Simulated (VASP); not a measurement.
## Ta2H: single point with PBEsol

Crystal: Ta2H.

```xyz
3
Lattice="1.6877 -2.3654 0.0000 1.6877 2.3654 0.0000 0.0000 0.0000 4.7586" Properties=species:S:1:pos:R:3 pbc="T T T"
Ta    0.8438    1.1827    1.2577
Ta    0.8438   -1.1827    3.5009
H     0.0000    0.0000    0.0000
```

```
Program                : VASP 6.6.1
Task                   : single point
Functional             : PBEsol
Potentials or basis    : VASP PAW PBE potentials, release 64 (Ta_pv, H)
Cutoff                 : 500 eV
k mesh                 : 6 × 6 × 4
Occupations            : gaussian, width 0.1 eV
Spin                   : no spin polarisation
Dipole correction      : no
Further INCAR settings : ALGO = Normal; EDIFF = 1e-06; NBANDS = 18
```

* Pressure: 0.4 GPa
* Largest force: 0.084 eV/Å
* Band gap on the k mesh: zero (an odd number of electrons rules out a gap without spin polarisation)

Forces on the atoms (eV/Å):
```
Ta   0.000  0.000 -0.084
Ta   0.000  0.000  0.084
H    0.000  0.000  0.000
```

Stress tensor (GPa, compression positive):
```
-0.55  0.00  0.00
 0.00  0.74  0.00
 0.00  0.00  0.90
```

Levels at points of the mesh, in eV from the Fermi level:
```tsv
k point	band 8	band 9	band 10	band 11	band 12	band 13	band 14	band 15
(0.00, 0.00, 0.00)	-4.44	-2.94	-0.53	0.37	0.41	0.83	3.28	3.58
(0.50, 0.00, 0.00)	-3.19	-2.61	-1.69	-0.72	-0.71	2.90	3.09	4.31
(0.50, 0.50, 0.00)	-4.45	-3.80	-2.21	0.01	3.43	3.93	6.16	6.28
(0.00, 0.00, 0.50)	-5.80	-2.12	-1.03	-0.66	0.41	2.47	3.10	3.10
(0.50, 0.00, 0.50)	-4.39	-1.76	-1.65	-0.33	1.11	3.24	3.34	4.41
(0.50, 0.50, 0.50)	-3.01	-2.97	-2.03	0.44	0.49	0.83	1.65	6.20
```

Wall time 12 s on 1 thread of Intel Xeon 8481C (shared host), peak memory 0.17 GiB.

Caveat: the k points lie up to 0.38 Å⁻¹ apart, too coarse for converged energies and pressures of a metal; the PAW data sets were made with another functional, which shifts forces and pressure a little; spin-orbit coupling is left out, which moves the levels of the heavy elements.
